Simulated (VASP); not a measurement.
Input of a VASP 6.6.1 run:

The input INCAR:

```
  PREC = Accurate
  ENCUT = 500
  EDIFF = 1E-6
  ISMEAR = 1
  SIGMA = 0.1
  LREAL = False
  LASPH = True
  NELM = 200
  ALGO = Normal
  ISIF = 2
  LWAVE = False
  LCHARG = True
  GGA = PE
  LELF = True
  LVHAR = True
  NBANDS = 30
  GGA_COMPAT = False
  LMAXMIX = 6
```

The input KPOINTS:

```
regular mesh
0
Gamma
  8 8 8
```

The input POSCAR:

```
Er4Cl
1.0
    5.7136766298      0.0000000000      0.0000000000
    0.0000000000      5.7136766298      0.0000000000
    0.0000000000      0.0000000000      5.7136766298
Er Cl
4 1
Direct
    0.5000000000      0.0000000000      0.0000000000
    0.0000000000      0.5000000000      0.0000000000
    0.0000000000      0.0000000000      0.5000000000
    0.0000000000      0.0000000000      0.0000000000
    0.5000000000      0.5000000000      0.5000000000
```

Potentials or basis: VASP PAW PBE potentials, release 64 (Er_3, Cl), 4f in core.

Command:

```bash
$ cat potpaw_PBE.64/Er_3/POTCAR potpaw_PBE.64/Cl/POTCAR > POTCAR
$ mpirun -np 1 vasp_std > vasp.out
```

Question: Estimate the pressure.

Answer: 0.2 GPa.

Question: Predict the band gap on the k mesh.

Answer: Zero (an odd number of electrons rules out a gap without spin polarisation).

Caveat: spin-orbit coupling is left out, which moves the levels of the heavy elements; the 4f electrons are frozen in the core, so they carry no moment and show no levels; the run has no spin polarisation. Spin polarisation is off, so any magnetic state and its effect on volume and gap are missing.

Timing: the PBE single point behind this (5 atoms in its input) took 4.1 min of wall time on one MPI rank of Intel Xeon 6975P-C (Granite Rapids). The host was shared, so the time is rough.
